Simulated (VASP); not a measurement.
A run of VASP 6.6.1 is set up as follows.

Contents of INCAR:

```
ALGO = Normal
EDIFF = 1E-6
ENCUT = 500
GGA = PE
GGA_COMPAT = F
ISIF = 2
ISMEAR = 0
LASPH = T
LCHARG = F
LREAL = F
LWAVE = F
NBANDS = 36
NELM = 120
PREC = Accurate
SIGMA = 0.15
```

KPOINTS

```
k-points
0
Gamma
  3 3 2
```

File POSCAR:

```
ZnCd2SeS2
1.0
    5.2651441284      0.0000000000      0.0000000000
   -2.6325720642      4.5597485698      0.0000000000
    0.0000000000      0.0000000000      5.1412254042
Zn Cd Se S
1 2 1 2
Direct
    0.0000000000      0.0000000000      0.5000000000
    0.3333333333      0.6666666667      0.0000000000
    0.6666666667      0.3333333333      0.0000000000
    0.0000000000      0.0000000000      0.0000000000
    0.3333333333      0.6666666667      0.5000000000
    0.6666666667      0.3333333333      0.5000000000
```

Potentials or basis: VASP PAW PBE potentials, release 64 (Zn, Cd, Se, S).

Run with:

```bash
$ cat potpaw_PBE.64/Zn/POTCAR potpaw_PBE.64/Cd/POTCAR potpaw_PBE.64/Se/POTCAR potpaw_PBE.64/S/POTCAR > POTCAR
$ mpirun -np 1 vasp_std > vasp.out
```

**Question.** Predict the pressure.

**Answer.** 0.5 GPa.

**Question.** Predict the band gap on the k mesh.

**Answer.** Zero (bands 27 and 28 overlap by 1.27 eV).

Stress tensor (GPa, compression positive):
```
0.20 0.00 0.00
0.00 0.20 0.00
0.00 0.00 1.11
```

Caveat: the k points lie up to 0.61 Å⁻¹ apart, too coarse for converged energies and pressures of a metal.

The PBE single point behind this (6 atoms in its input) took 70 s of wall time on one MPI rank of AMD EPYC 7R13. The host was shared, so the time is rough.
